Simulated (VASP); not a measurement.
Set up this calculation in VASP 6.6.1, as the native input.

| Item | Value |
| --- | --- |
| Task | single point |
| Functional | PBE |
| Potentials or basis | VASP PAW PBE potentials, release 64 (V_sv, N) |
| Cutoff | 520 eV |
| k mesh | 16 × 16 × 16 |
| Occupations | gaussian, width 0.15 eV |
| Spin | no spin polarisation |
| Dipole correction | no |
| Further INCAR settings | ALGO = Normal; EDIFF = 1e-06; NBANDS = 32 |

The structure of VN2 lies in POSCAR:

```
VN2
1.0
   -2.2610164389      2.2610164389      2.4221350486
    2.2610164389     -2.2610164389      2.4221350486
    2.2610164389      2.2610164389     -2.4221350486
V N
2 4
Direct
    0.2500000000      0.2500000000      0.0000000000
    0.7500000000      0.7500000000      0.0000000000
    0.1135731475      0.6135731475      0.7271462950
    0.6135731475      0.8864268525      0.5000000000
    0.8864268525      0.3864268525      0.2728537050
    0.3864268525      0.1135731475      0.5000000000
```

This cell differs from its parent crystal: strain +0.050 along x and y, -0.025 along z.

One way to write it, as run:

INCAR

```
SYSTEM = VN2
ALGO = Normal ; EDIFF = 1E-6
ENCUT = 520 ; GGA = PE
ISIF = 2 ; ISMEAR = 0
LASPH = .True. ; LCHARG = .False.
LREAL = .False. ; LWAVE = .False.
NBANDS = 32 ; NELM = 100
PREC = Accurate ; SIGMA = 0.15
```

KPOINTS

```
k-points
0
Gamma
  16 16 16
  0 0 0
```

Potentials or basis: VASP PAW PBE potentials, release 64 (V_sv, N).

Command:

```sh
$ cat potpaw_PBE.64/V_sv/POTCAR potpaw_PBE.64/N/POTCAR > POTCAR
$ mpirun -np 1 vasp_std > vasp.out
```

Results of the run:

- Pressure: -21.3 GPa
- Largest force: 0.613 eV/Å
- Band gap on the k mesh: zero (bands 23 and 24 overlap by 0.34 eV)

Caveat: the cell differs from its parent crystal (strain +0.050 along x and y, -0.025 along z); the cell stands under tension; the run has no spin polarisation.

It took 17 min on 1 thread of Intel Xeon 8259CL (shared host), peak memory 0.51 GiB.
